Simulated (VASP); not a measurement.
# TiN in VASP: relaxation of the atoms with PBE+D3(BJ)

Aim: the relaxation of the atoms of TiN with PBE+D3(BJ).

Everything below comes from runs of VASP 6.6.1. Logs are shortened: lines on timing, memory, paths and dates and some standing lists are left out, and cuts for length are marked.

### 1 The cell of the first run

The cell holds a slab with vacuum, 24 atoms: a = 5.948 Å, b = 5.948 Å, c = 20.206 Å, α = 90.00°, β = 90.00°, γ = 90.00°.

### 2 Relaxation of the atoms, PBE+D3(BJ)

The input, INCAR:

```
  ALGO = Normal
  DIPOL = 0.5 0.5 0.500
  EDIFF = 1E-6
  EDIFFG = -0.03
  ENCUT = 520
  GGA = PE
  IBRION = 2
  IDIPOL = 3
  ISIF = 2
  ISMEAR = 0
  IVDW = 12
  KPAR = 2
  LASPH = True
  LCHARG = False
  LDIPOL = True
  LREAL = Auto
  LWAVE = False
  NELM = 60
  NSW = 90
  PREC = Accurate
  SIGMA = 0.1
```

The input, KPOINTS:

```
k-points
0
Gamma
  3 3 1
```

The input, POSCAR:

```
TiN
1.0
    5.9476498272      0.0000000000      0.0000000000
    0.0000000000      5.9476498272      0.0000000000
    0.0000000000      0.0000000000     20.2056235249
Ti N
12 12
Selective dynamics
Direct
    0.2500000000      0.2500000000      0.3959293803  F F F
    0.2500000000      0.7500000000      0.3959293803  F F F
    0.7500000000      0.2500000000      0.3959293803  F F F
    0.7500000000      0.7500000000      0.3959293803  F F F
    0.5000000000      0.5000000000      0.5000000000  T T T
    0.5000000000      0.0000000000      0.5000000000  T T T
    0.0000000000      0.5000000000      0.5000000000  T T T
    0.0000000000      0.0000000000      0.5000000000  T T T
    0.7500000000      0.7500000000      0.6040706197  T T T
    0.7500000000      0.2500000000      0.6040706197  T T T
    0.2500000000      0.7500000000      0.6040706197  T T T
    0.2500000000      0.2500000000      0.6040706197  T T T
    0.5000000000      0.5000000000      0.3959293803  F F F
    0.5000000000      0.0000000000      0.3959293803  F F F
    0.0000000000      0.5000000000      0.3959293803  F F F
    0.0000000000      0.0000000000      0.3959293803  F F F
    0.7500000000      0.7500000000      0.5000000000  T T T
    0.7500000000      0.2500000000      0.5000000000  T T T
    0.2500000000      0.7500000000      0.5000000000  T T T
    0.2500000000      0.2500000000      0.5000000000  T T T
    0.0000000000      0.0000000000      0.6040706197  T T T
    0.0000000000      0.5000000000      0.6040706197  T T T
    0.5000000000      0.0000000000      0.6040706197  T T T
    0.5000000000      0.5000000000      0.6040706197  T T T
```

Potentials or basis: VASP PAW PBE potentials, release 64 (Ti_sv, N).

Run with:

```bash
$ cat potpaw_PBE.64/Ti_sv/POTCAR potpaw_PBE.64/N/POTCAR > POTCAR
$ mpirun -np 4 vasp_std > vasp.out
```

OUTCAR:

```text
EDIFF = 1E-6
   EDIFFG = -0.03
   ENCUT = 520
   GGA = PE
   IBRION = 2
   ISIF = 2
   ISMEAR = 0
   IVDW = 12
   LASPH = True
   LREAL = Auto
   NELM = 60
   NSW = 90
   PREC = Accurate
 IVDW          = 12

 ion  position               nearest neighbor table
   1  0.250  0.250  0.396-  20 2.10  14 2.10  15 2.10  16 2.10  13 2.10
   2  0.250  0.750  0.396-  19 2.10  14 2.10  15 2.10  16 2.10  13 2.10
   3  0.750  0.250  0.396-  18 2.10  14 2.10  15 2.10  16 2.10  13 2.10
   4  0.750  0.750  0.396-  17 2.10  14 2.10  15 2.10  16 2.10  13 2.10
   5  0.500  0.500  0.500-  13 2.10  24 2.10  18 2.10  19 2.10  20 2.10  17 2.10
   6  0.500  0.000  0.500-  14 2.10  23 2.10  18 2.10  19 2.10  20 2.10  17 2.10
   7  0.000  0.500  0.500-  15 2.10  22 2.10  18 2.10  19 2.10  20 2.10  17 2.10
   8  0.000  0.000  0.500-  16 2.10  21 2.10  18 2.10  19 2.10  20 2.10  17 2.10
   9  0.750  0.750  0.604-  17 2.10  21 2.10  22 2.10  23 2.10  24 2.10
  10  0.750  0.250  0.604-  18 2.10  21 2.10  22 2.10  23 2.10  24 2.10
  11  0.250  0.750  0.604-  19 2.10  21 2.10  22 2.10  23 2.10  24 2.10
  12  0.250  0.250  0.604-  20 2.10  21 2.10  22 2.10  23 2.10  24 2.10
  13  0.500  0.500  0.396-   5 2.10   2 2.10   3 2.10   4 2.10   1 2.10
  14  0.500  0.000  0.396-   6 2.10   2 2.10   3 2.10   4 2.10   1 2.10
  15  0.000  0.500  0.396-   7 2.10   2 2.10   3 2.10   4 2.10   1 2.10
  16  0.000  0.000  0.396-   8 2.10   2 2.10   3 2.10   4 2.10   1 2.10
  17  0.750  0.750  0.500-   4 2.10   9 2.10   6 2.10   7 2.10   8 2.10   5 2.10
[... 14 lines left out ...]
 A1 = (   5.9476498272,   0.0000000000,   0.0000000000)
 A2 = (   0.0000000000,   5.9476498272,   0.0000000000)
 A3 = (   0.0000000000,   0.0000000000,  20.2056235249)

Analysis of symmetry for initial positions (statically):
=====================================================================
 Subroutine PRICEL returns following result:

  LATTYP: Found a simple tetragonal cell.
 ALAT       =     2.9738249136
 C/A-ratio  =     6.7944899622
[... 12 lines left out ...]
 Subroutine GETGRP returns: Found 16 space group operations
 (whereof 16 operations were pure point group operations)
 out of a pool of 16 trial point group operations.

The static configuration has the point symmetry D_4h.

Analysis of symmetry for dynamics (positions and initial velocities):
=====================================================================
 Subroutine PRICEL returns following result:

  LATTYP: Found a simple tetragonal cell.
 ALAT       =     2.9738249136
 C/A-ratio  =     6.7944899622
[... 12 lines left out ...]
 Subroutine GETGRP returns: Found 16 space group operations
 (whereof 16 operations were pure point group operations)
 out of a pool of 16 trial point group operations.

The dynamic configuration has the point symmetry D_4h.

Analysis of constrained symmetry for selective dynamics:
=====================================================================
 Subroutine PRICEL returns following result:

  LATTYP: Found a simple tetragonal cell.
 ALAT       =     2.9738249136
 C/A-ratio  =     6.7944899622
[... 12 lines left out ...]
 Subroutine GETGRP returns: Found  8 space group operations
 (whereof  8 operations were pure point group operations)
 out of a pool of 16 trial point group operations.

The constrained configuration has the point symmetry C_4v.

 Subroutine INISYM returns: Found  8 space group operations
 (whereof  8 operations are pure point group operations),
 and found     4 'primitive' translations

----------------------------------------------------------------------------------------

                                     Primitive cell

  volume of cell :     178.6912

  direct lattice vectors                    reciprocal lattice vectors
     2.973824914  0.000000000  0.000000000     0.336267275  0.000000000  0.000000000
     0.000000000  2.973824914  0.000000000     0.000000000  0.336267275  0.000000000
     0.000000000  0.000000000 20.205623525     0.000000000  0.000000000  0.049491173

  length of vectors
     2.973824914  2.973824914 20.205623525     0.336267275  0.336267275  0.049491173

  position of ions in fractional coordinates (direct lattice)
     0.500000000  0.500000000  0.395929380
     1.000000000  1.000000000  0.500000000
     0.500000000  0.500000000  0.604070620
     1.000000000  1.000000000  0.395929380
     0.500000000  0.500000000  0.500000000
     0.000000000  0.000000000  0.604070620

  ion indices of the primitive-cell ions
   primitive index   ion index
                 1           1
                 2           5
                 3          12
[... 54 lines left out ...]
   LREAL  =      T    real-space projection
   EDIFFG = -.3E-01   stopping-criterion for IOM
   NSW    =     90    number of steps for IOM
   IBRION =      2    ionic relax: 0-MD 1-quasi-New 2-CG
   NFREE  =      1    steps in history (QN), initial steepest desc. (CG)
   ISIF   =      2    stress and relaxation
   ISYM   =      2    0-nonsym 1-usesym 2-fastsym
   POTIM  = 0.5000    time-step for ionic-motion
   TEBEG  =    0.0;   TEEND  =   0.0 temperature during run
   PSTRESS=    0.0 pullay stress
   NELECT =     204.0000    total number of electrons
   NUPDOWN=      -1.0000    fix difference up-down
   EMIN   =  10.00;   EMAX   =-10.00  energy-range for DOS
   EFERMI =   0.00;   METHOD = LEGACY
   ISMEAR =     0;   SIGMA  =   0.10  broadening in eV -4-tet -1-fermi 0-gaus
   EFERMI_NEDOS =   21; number of points for ismear=-14 and -15
   IALGO  =     38    algorithm
   IMIX   =      4    mixing-type and parameters
     AMIX     =   0.40;   BMIX     =  1.00
     AMIX_MAG =   1.60;   BMIX_MAG =  1.00
  volume/ion in A,a.u.               =      29.78       200.98
  Fermi-wavevector in a.u.,A,eV,Ry     =   1.077864  2.036867 15.807117  1.161790
  Thomas-Fermi vector in A             =   2.213787
   LORBIT       =      0    0 simple, 1 ext, 2 COOP (PROOUT), +10 PAW based schemes
   GGA     = PE    functional components
   LHFCALC =     F    Hartree Fock is set to
   AEXX    =    0.0000 exact exchange contribution
   IVDW    =    12    specifies the selected vdW correction
   LEPSILON=     F    determine dielectric tensor
   LRPA    =     F    only Hartree local field effects (RPA)
 conjugate gradient relaxation of ions
 non-spin polarized calculation
 Gauss-broadening in eV      SIGMA  =   0.10
  energy-cutoff  :      520.00
  volume of cell :      714.76
 maximum number of plane-waves:     19268
 NGX is ok and might be reduce to    48

--------------------------------------- Ionic step        1  -------------------------------------------

 number of electron     203.9999945 magnetization

 Free energy of the ion-electron system (eV)
  ---------------------------------------------------
  ext. energy  EPLUGINS =         0.00000000
  ---------------------------------------------------
  free energy    TOTEN  =      -229.09285282 eV

  energy without entropy =     -229.00905394  energy(sigma->0) =     -229.05095338

------------------------ aborting loop because EDIFF is reached ----------------------------------------

 Edisp (eV)   -7.55645

 E8    (eV) :    -3.3214
[... 47 lines left out ...]
  FREE ENERGIE OF THE ION-ELECTRON SYSTEM (eV)
  ---------------------------------------------------
  free  energy   TOTEN  =      -236.6493030357 eV

  energy  without entropy=     -236.5655041516  energy(sigma->0) =     -236.60740359

 dipolmoment           0.000000      0.000000     -0.019704 electrons x Angstroem

--------------------------------------- Ionic step        2  -------------------------------------------

 number of electron     203.9999946 magnetization

------------------------ aborting loop because EDIFF is reached ----------------------------------------
[... 113 lines left out ...]
  FREE ENERGIE OF THE ION-ELECTRON SYSTEM (eV)
  ---------------------------------------------------
  free  energy   TOTEN  =      -237.2515711271 eV

  energy  without entropy=     -237.1686026614  energy(sigma->0) =     -237.21008689

[... ionic steps 4 to 9 ...]

--------------------------------------- Ionic step       10  -------------------------------------------

 number of electron     203.9999949 magnetization

------------------------ aborting loop because EDIFF is reached ----------------------------------------
[... 59 lines left out ...]
 number of electron     203.9999949 magnetization

------------------------ aborting loop because EDIFF is reached ----------------------------------------

 vacuum level on the upper side and lower side of the slab       (xc-potential included)         0.075        -0.329

 Edisp (eV)   -7.65584

 E8    (eV) :    -3.3733

  FORCE on cell =-STRESS in cart. coord.  units (eV):
  Direction    XX          YY          ZZ          XY          YZ          ZX
  --------------------------------------------------------------------------------------
  -------------------------------------------------------------------------------------
  Total     -13.52764   -13.52764     0.10073     0.00000     0.00000    -0.00000
  in kB     -30.32282   -30.32282     0.22580     0.00000     0.00000    -0.00000
  external pressure =      -20.14 kB  Pullay stress =        0.00 kB
[... 45 lines left out ...]
--------------------------------------- Ionic step       12  -------------------------------------------

 number of electron     203.9999949 magnetization

 dipolmoment           0.000000      0.000000      0.066361 electrons x Angstroem

 Free energy of the ion-electron system (eV)
  ---------------------------------------------------
  ext. energy  EPLUGINS =         0.00000000
  ---------------------------------------------------
  free energy    TOTEN  =      -229.67759859 eV

  energy without entropy =     -229.58598749  energy(sigma->0) =     -229.63179304

 E-fermi :   1.8403     XC(G=0):  -5.0643

 val. band max:        1.8268869648   @ k =   0.3333   0.3333   0.0000
 cond. band min:       1.8582649580   @ k =   0.0000   0.0000   0.0000
 fundamental gap:      0.0313779932
 Fermi energy:         1.8403112272

 k-point     1 :       0.0000    0.0000    0.0000
  band No.  band energies     occupation
      1     -56.1321      2.00000
      2     -56.0922      2.00000
      3     -56.0922      2.00000
      4     -56.0584      2.00000
      5     -55.9890      2.00000
      6     -55.9442      2.00000
[... 340 lines left out ...]
    113       2.9671      0.00000
    114       2.9671      0.00000
 [bands above 114 left out]

------------------------ aborting loop because EDIFF is reached ----------------------------------------

 vacuum level on the upper side and lower side of the slab       (xc-potential included)        -0.006        -0.360

 Edisp (eV)   -7.65520

 E8    (eV) :    -3.3729

  FORCE on cell =-STRESS in cart. coord.  units (eV):
  Direction    XX          YY          ZZ          XY          YZ          ZX
  --------------------------------------------------------------------------------------
  -------------------------------------------------------------------------------------
  Total     -13.55872   -13.55872     0.13801     0.00000     0.00000     0.00000
  in kB     -30.39249   -30.39249     0.30935     0.00000     0.00000     0.00000
  external pressure =      -20.16 kB  Pullay stress =        0.00 kB
[... 39 lines left out ...]
  FREE ENERGIE OF THE ION-ELECTRON SYSTEM (eV)
  ---------------------------------------------------
  free  energy   TOTEN  =      -237.3327968095 eV

  energy  without entropy=     -237.2411857127  energy(sigma->0) =     -237.28699126

 reached required accuracy - stopping structural energy minimisation

 vacuum level on the upper side and lower side of the slab         4.572         4.210
```

It took 44 min on 4 MPI ranks of Intel Xeon Platinum 8259CL at 2.50GHz (Skylake/Cascade Lake), shared host; peak memory 0.57 GiB.

Results:

* Free energy: -237.3328 eV
* Energy gained by relaxing: 28.5 meV/atom
* Ionic steps: 12
* Band gap on the k mesh: 0.03 eV
* Dispersion energy per atom: -0.319 eV

The path:
| step | energy change (eV) | largest force on free atoms (eV/Å) | pressure (GPa) |
| --- | --- | --- | --- |
| 1 | 0.0000 | 1.7421 | -3.17 |
| 2 | -0.5732 | 0.4656 | -2.84 |
| 3 | -0.6023 | 0.4409 | -2.72 |
| 4 | -0.6029 | 0.4745 | -2.70 |
| 5 | -0.6442 | 0.1921 | -2.71 |
| 6 | -0.6518 | 0.1965 | -2.69 |
| 7 | -0.6649 | 0.1796 | -2.53 |
| 8 | -0.6759 | 0.1845 | -2.15 |
| 9 | -0.6820 | 0.0863 | -2.00 |
| 10 | -0.6822 | 0.0745 | -2.02 |
| 11 | -0.6822 | 0.0777 | -2.01 |
| 12 | -0.6835 | 0.0278 | -2.02 |

Final structure:
```xyz
24
Lattice="5.9476 0.0000 0.0000 0.0000 5.9476 0.0000 0.0000 0.0000 20.2056" Properties=species:S:1:pos:R:3 pbc="T T T"
Ti    1.4869    1.4869    8.0000
Ti    1.4869    4.4607    8.0000
Ti    4.4607    1.4869    8.0000
Ti    4.4607    4.4607    8.0000
Ti    2.9738    2.9738   10.0616
Ti    2.9738    0.0000   10.0616
Ti    0.0000    2.9738   10.0616
Ti    5.9476    5.9476   10.0616
Ti    4.4607    4.4607   12.0451
Ti    4.4607    1.4869   12.0451
Ti    1.4869    4.4607   12.0451
Ti    1.4869    1.4869   12.0451
N     2.9738    2.9738    8.0000
N     2.9738    0.0000    8.0000
N     0.0000    2.9738    8.0000
N     0.0000    0.0000    8.0000
N     4.4607    4.4607   10.0371
N     4.4607    1.4869   10.0371
N     1.4869    4.4607   10.0371
N     1.4869    1.4869   10.0371
N     0.0000    0.0000   12.2365
N     0.0000    2.9738   12.2365
N     2.9738    5.9476   12.2365
N     2.9738    2.9738   12.2365
```
